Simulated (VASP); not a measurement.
# GaN (P6_3mc) in VASP: single point with LDA

Aim: the single point of GaN with LDA.

All numbers are computed with VASP 6.6.1; they aren't measurements. Logs are shortened: lines on timing, memory, paths and dates and some standing lists are left out, and cuts for length are marked.

## (1) The cell of the first run

It takes space group P6_3mc (No. 186, hexagonal). Conventional cell: a = 3.152 Å, b = 3.152 Å, c = 5.138 Å, α = 90.00°, β = 90.00°, γ = 120.00°. Within 2.6 Å of Ga (site symmetry 3m) lie 4 N at 1.93 Å. N (site symmetry 3m) has 4 Ga at 1.93 Å within 2.6 Å.

## (2) Single point, LDA

Contents of INCAR:

```
PREC = Accurate
ENCUT = 1330
EDIFF = 1E-6
ISMEAR = 0
SIGMA = 0.02
LREAL = False
LASPH = True
NELM = 120
ALGO = Normal
ISIF = 2
LWAVE = False
LCHARG = False
GGA = CA
NBANDS = 26
GGA_COMPAT = False
```

Contents of KPOINTS:

```
regular mesh
0
Gamma
  12 12 6
```

Contents of POSCAR:

```
GaN
1.0
    3.1517989841      0.0000000000      0.0000000000
   -1.5758994921      2.7295379879      0.0000000000
    0.0000000000      0.0000000000      5.1384824027
Ga N
2 2
Direct
    0.6666666667      0.3333333333      0.4992976319
    0.3333333333      0.6666666667      0.9992976319
    0.6666666667      0.3333333333      0.8757023681
    0.3333333333      0.6666666667      0.3757023681
```

Potentials or basis: VASP PAW LDA potentials, release 64 (Ga_d, N_h).

Command:

```
$ cat potpaw_LDA.64/Ga_d/POTCAR potpaw_LDA.64/N_h/POTCAR > POTCAR
$ mpirun -np 1 vasp_std > vasp.out
```

OUTCAR:

```text
PREC = Accurate
   ENCUT = 1330
   EDIFF = 1E-6
   ISMEAR = 0
   LREAL = False
   LASPH = True
   NELM = 120
   ISIF = 2
   GGA = CA

 ion  position               nearest neighbor table
   1  0.667  0.333  0.499-   4 1.93   4 1.93   4 1.93   3 1.93
   2  0.333  0.667  0.999-   3 1.93   3 1.93   3 1.93   4 1.93
   3  0.667  0.333  0.876-   2 1.93   2 1.93   2 1.93   1 1.93
   4  0.333  0.667  0.376-   1 1.93   1 1.93   1 1.93   2 1.93

  LATTYP: Found a hexagonal cell.
 ALAT       =     3.1517989841
 C/A-ratio  =     1.6303331617

  Lattice vectors:

 A1 = (   3.1517989841,   0.0000000000,   0.0000000000)
 A2 = (  -1.5758994921,   2.7295379879,   0.0000000000)
 A3 = (   0.0000000000,   0.0000000000,   5.1384824027)

Analysis of symmetry for initial positions (statically):
=====================================================================
 Subroutine PRICEL returns:
 Original cell was already a primitive cell.

 Routine SETGRP: Setting up the symmetry group for a
 hexagonal supercell.

 Subroutine GETGRP returns: Found 12 space group operations
 (whereof  6 operations were pure point group operations)
 out of a pool of 24 trial point group operations.

The static configuration has the point symmetry C_3v.
 The point group associated with its full space group is C_6v.

Analysis of symmetry for dynamics (positions and initial velocities):
=====================================================================
 Subroutine PRICEL returns:
 Original cell was already a primitive cell.

 Routine SETGRP: Setting up the symmetry group for a
 hexagonal supercell.

 Subroutine GETGRP returns: Found 12 space group operations
 (whereof  6 operations were pure point group operations)
 out of a pool of 24 trial point group operations.

The dynamic configuration has the point symmetry C_3v.
 The point group associated with its full space group is C_6v.

 Subroutine INISYM returns: Found 12 space group operations
 (whereof  6 operations are pure point group operations),
 and found     1 'primitive' translations

----------------------------------------------------------------------------------------

                                     Primitive cell

  volume of cell :      44.2061

  direct lattice vectors                    reciprocal lattice vectors
     3.151798984  0.000000000  0.000000000     0.317279117  0.183181184  0.000000000
    -1.575899492  2.729537988  0.000000000     0.000000000  0.366362368  0.000000000
     0.000000000  0.000000000  5.138482403     0.000000000  0.000000000  0.194609988

  length of vectors
     3.151798984  3.151798984  5.138482403     0.366362368  0.366362368  0.194609988

  position of ions in fractional coordinates (direct lattice)
     0.666666667  0.333333333  0.499297632
     0.333333333  0.666666667  0.999297632
     0.666666667  0.333333333  0.875702368
     0.333333333  0.666666667  0.375702368

  ion indices of the primitive-cell ions
   primitive index   ion index
                 1           1
                 2           2
                 3           3
                 4           4

----------------------------------------------------------------------------------------

 KPOINTS: regular mesh

Automatic generation of k-mesh.
 Grid dimensions read from file:
 generate k-points for:   12   12    6

 Generating k-lattice:

  Cartesian coordinates                     Fractional coordinates (reciprocal lattice)
     0.026439926  0.015265099  0.000000000     0.083333333  0.000000000  0.000000000
     0.000000000  0.030530197  0.000000000     0.000000000  0.083333333  0.000000000
     0.000000000  0.000000000  0.032434998     0.000000000  0.000000000  0.166666667

  Length of vectors
     0.030530197  0.030530197  0.032434998

  Shift w.r.t. Gamma in fractional coordinates (k-lattice)
     0.000000000  0.000000000  0.000000000

 Subroutine IBZKPT returns following result:
 ===========================================

 Found     76 irreducible k-points:

 Following reciprocal coordinates:
            Coordinates               Weight
  0.000000  0.000000  0.000000      1.000000
  0.083333 -0.000000  0.000000      6.000000
  0.166667  0.000000  0.000000      6.000000
  0.250000 -0.000000  0.000000      6.000000
  0.333333  0.000000  0.000000      6.000000
  0.416667 -0.000000  0.000000      6.000000
[... 16 lines left out ...]
  0.250000 -0.000000  0.166667     12.000000
  0.333333  0.000000  0.166667     12.000000
 [... further k-points ...]
   k-points           NKPTS =     76   k-points in BZ     NKDIM =     76   number of bands    NBANDS=     26
   number of dos      NEDOS =    301   number of ions     NIONS =      4
   total plane-waves  NPLWV = 102400
   dimension x,y,z NGX =    40 NGY =   40 NGZ =   64
   dimension x,y,z NGXF=    80 NGYF=   80 NGZF=  128
   ions per type =               2   2
   NGX,Y,Z   is equivalent  to a cutoff of  21.10, 21.10, 20.71 a.u.
   NGXF,Y,Z  is equivalent  to a cutoff of  42.20, 42.20, 41.41 a.u.
 SYSTEM =  unknown system
   PREC   = accura    normal or accurate (medium, high low for compatibility)
   ISTART =      0    job   : 0-new  1-cont  2-samecut
   ICHARG =      2    charge: 1-file 2-atom 10-const
   ISPIN  =      1    spin polarized calculation?
   LNONCOLLINEAR =      F non collinear calculations
   LSORBIT =      F    spin-orbit coupling
   LASPH  =      T    aspherical Exc in radial PAW
   ENCUT  = 1330.0 eV  97.75 Ry    9.89 a.u.   9.37  9.37 15.28*2*pi/ulx,y,z
   NELM   =    120;   NELMIN=  2; NELMDL= -5     # of ELM steps
   EDIFF  = 0.1E-05   stopping-criterion for ELM
   LREAL  =      F    real-space projection
   EDIFFG = 0.1E-04   stopping-criterion for IOM
   NSW    =      0    number of steps for IOM
   IBRION =     -1    ionic relax: 0-MD 1-quasi-New 2-CG
   NFREE  =      0    steps in history (QN), initial steepest desc. (CG)
   ISIF   =      2    stress and relaxation
   ISYM   =      2    0-nonsym 1-usesym 2-fastsym
   POTIM  = 0.5000    time-step for ionic-motion
   TEBEG  =    0.0;   TEEND  =   0.0 temperature during run
   PSTRESS=    0.0 pullay stress
   NELECT =      36.0000    total number of electrons
   NUPDOWN=      -1.0000    fix difference up-down
   EMIN   =  10.00;   EMAX   =-10.00  energy-range for DOS
   EFERMI =   0.00;   METHOD = LEGACY
   ISMEAR =     0;   SIGMA  =   0.02  broadening in eV -4-tet -1-fermi 0-gaus
   EFERMI_NEDOS =   21; number of points for ismear=-14 and -15
   IALGO  =     38    algorithm
   IMIX   =      4    mixing-type and parameters
     AMIX     =   0.40;   BMIX     =  1.00
     AMIX_MAG =   1.60;   BMIX_MAG =  1.00
  volume/ion in A,a.u.               =      11.05        74.58
  Fermi-wavevector in a.u.,A,eV,Ry     =   1.528791  2.888996 31.799568  2.337202
  Thomas-Fermi vector in A             =   2.636501
   LORBIT       =      0    0 simple, 1 ext, 2 COOP (PROOUT), +10 PAW based schemes
   GGA     = CA    functional components
   LHFCALC =     F    Hartree Fock is set to
   AEXX    =    0.0000 exact exchange contribution
   IVDW    =     0    specifies the selected vdW correction
   LEPSILON=     F    determine dielectric tensor
   LRPA    =     F    only Hartree local field effects (RPA)
 non-spin polarized calculation
 Gauss-broadening in eV      SIGMA  =   0.02
  energy-cutoff  :     1330.00
  volume of cell :       44.21
 maximum number of plane-waves:      4914
 NGX is ok and might be reduce to    40
   NGX = 19   NGY = 19   NGZ = 31

 number of electron      36.0000000 magnetization

 Free energy of the ion-electron system (eV)
  ---------------------------------------------------
  ext. energy  EPLUGINS =         0.00000000
  ---------------------------------------------------
  free energy    TOTEN  =       -27.91664223 eV

  energy without entropy =      -27.91664223  energy(sigma->0) =      -27.91664223

 E-fermi :   5.8408     XC(G=0): -12.3138

 val. band max:        5.7590625958   @ k =   0.0000   0.0000   0.0000
 cond. band min:       7.9062570467   @ k =   0.0000   0.0000   0.0000
 fundamental gap:      2.1471944509
 Fermi energy:         5.8407584060

 k-point     1 :       0.0000    0.0000    0.0000
  band No.  band energies     occupation
      1     -10.3821      2.00000
      2      -9.4014      2.00000
      3      -7.8284      2.00000
      4      -7.8110      2.00000
      5      -7.8110      2.00000
      6      -7.7439      2.00000
[... 18 lines left out ...]
     25      17.5400      0.00000
     26      17.5400      0.00000

 k-point     2 :       0.0833   -0.0000    0.0000
  band No.  band energies     occupation
      1     -10.3079      2.00000
      2      -9.3825      2.00000
      3      -7.8217      2.00000
      4      -7.7999      2.00000
      5      -7.7889      2.00000
      6      -7.7359      2.00000
[... 18 lines left out ...]
     25      17.1822      0.00000
     26      17.7002      0.00000

 k-point     3 :       0.1667    0.0000    0.0000
  band No.  band energies     occupation
      1     -10.1055      2.00000
      2      -9.3365      2.00000
      3      -7.7952      2.00000
      4      -7.7728      2.00000
      5      -7.7305      2.00000
      6      -7.6959      2.00000
[... 18 lines left out ...]
     25      17.1879      0.00000
     26      18.0694      0.00000

 k-point     4 :       0.2500   -0.0000    0.0000
  band No.  band energies     occupation
      1      -9.8384      2.00000
      2      -9.2867      2.00000
      3      -7.7679      2.00000
      4      -7.7460      2.00000
      5      -7.6795      2.00000
      6      -7.6312      2.00000
[... 18 lines left out ...]
     25      17.2184      0.00000
     26      18.5701      0.00000

 k-point     5 :       0.3333    0.0000    0.0000
  band No.  band energies     occupation
      1      -9.6000      2.00000
      2      -9.2511      2.00000
      3      -7.7554      2.00000
      4      -7.7326      2.00000
      5      -7.6471      2.00000
      6      -7.5768      2.00000
[... 18 lines left out ...]
     25      17.3859      0.00000
     26      19.0077      0.00000

 k-point     6 :       0.4167   -0.0000    0.0000
  band No.  band energies     occupation
      1      -9.4557      2.00000
      2      -9.2331      2.00000
      3      -7.7578      2.00000
      4      -7.7300      2.00000
      5      -7.6319      2.00000
      6      -7.5780      2.00000
[... 427 lines left out ...]
 k-point    21 :       0.0833   -0.0000    0.1667
  band No.  band energies     occupation
      1     -10.2234      2.00000
      2      -9.4109      2.00000
      3      -7.8118      2.00000
      4      -7.7979      2.00000
      5      -7.7769      2.00000
      6      -7.7427      2.00000
[... 18 lines left out ...]
     25      17.0262      0.00000
     26      17.4443      0.00000

 k-point    22 :       0.1667    0.0000    0.1667
  band No.  band energies     occupation
      1     -10.0297      2.00000
      2      -9.3570      2.00000
      3      -7.7915      2.00000
      4      -7.7692      2.00000
      5      -7.7315      2.00000
      6      -7.6952      2.00000
[... 18 lines left out ...]
     25      16.7911      0.00000
     26      17.8522      0.00000

 k-point    23 :       0.2500   -0.0000    0.1667
  band No.  band energies     occupation
      1      -9.7776      2.00000
      2      -9.2981      2.00000
      3      -7.7689      2.00000
      4      -7.7390      2.00000
      5      -7.6941      2.00000
      6      -7.6394      2.00000
[... 18 lines left out ...]
     25      16.9006      0.00000
     26      18.3878      0.00000

 k-point    24 :       0.3333    0.0000    0.1667
  band No.  band energies     occupation
      1      -9.5569      2.00000
      2      -9.2552      2.00000
      3      -7.7609      2.00000
      4      -7.7217      2.00000
      5      -7.6643      2.00000
      6      -7.5857      2.00000
[... 18 lines left out ...]
     25      17.1243      0.00000
     26      18.9587      0.00000

 [... further k-points ...]

------------------------ aborting loop because EDIFF is reached ----------------------------------------

  FORCE on cell =-STRESS in cart. coord.  units (eV):
  Direction    XX          YY          ZZ          XY          YZ          ZX
  --------------------------------------------------------------------------------------
  -------------------------------------------------------------------------------------
  Total        0.3265612      0.3265612      0.3235939     -0.0000000      0.0000000      0.0000000
  in kB       11.8356646     11.8356646     11.7281212     -0.0000000      0.0000000      0.0000000
  external PRESSURE =      11.7998168 kB  Pullay stress =       0.0000000 kB

 VOLUME and BASIS-vectors are now :
 -----------------------------------------------------------------------------
  energy-cutoff  :     1330.00
  volume of cell :       44.21
      direct lattice vectors                 reciprocal lattice vectors
     3.151798984  0.000000000  0.000000000     0.317279117  0.183181184  0.000000000
    -1.575899492  2.729537988  0.000000000     0.000000000  0.366362368  0.000000000
     0.000000000  0.000000000  5.138482403     0.000000000  0.000000000  0.194609988

 POSITION                                       TOTAL-FORCE (eV/Angst)
 -----------------------------------------------------------------------------------
      1.57590      0.90985      2.56563         0.000000     -0.000000      0.001204
     -0.00000      1.81969      5.13487        -0.000000      0.000000      0.001204
      1.57590      0.90985      4.49978         0.000000     -0.000000     -0.001204
     -0.00000      1.81969      1.93054        -0.000000      0.000000     -0.001204
 -----------------------------------------------------------------------------------
    total drift:                               -0.000000      0.000000      0.000083

  FREE ENERGIE OF THE ION-ELECTRON SYSTEM (eV)
  ---------------------------------------------------
  free  energy   TOTEN  =       -27.9166422341 eV

  energy  without entropy=      -27.9166422341  energy(sigma->0) =      -27.91664223
```

It took 5.7 min on 1 thread of AMD EPYC 7R13 (Zen 3), shared host; peak memory 0.43 GiB.

Results:

```
Free energy            : -27.9166 eV
Pressure               : 1.2 GPa
Band gap on the k mesh : 2.15 eV
```
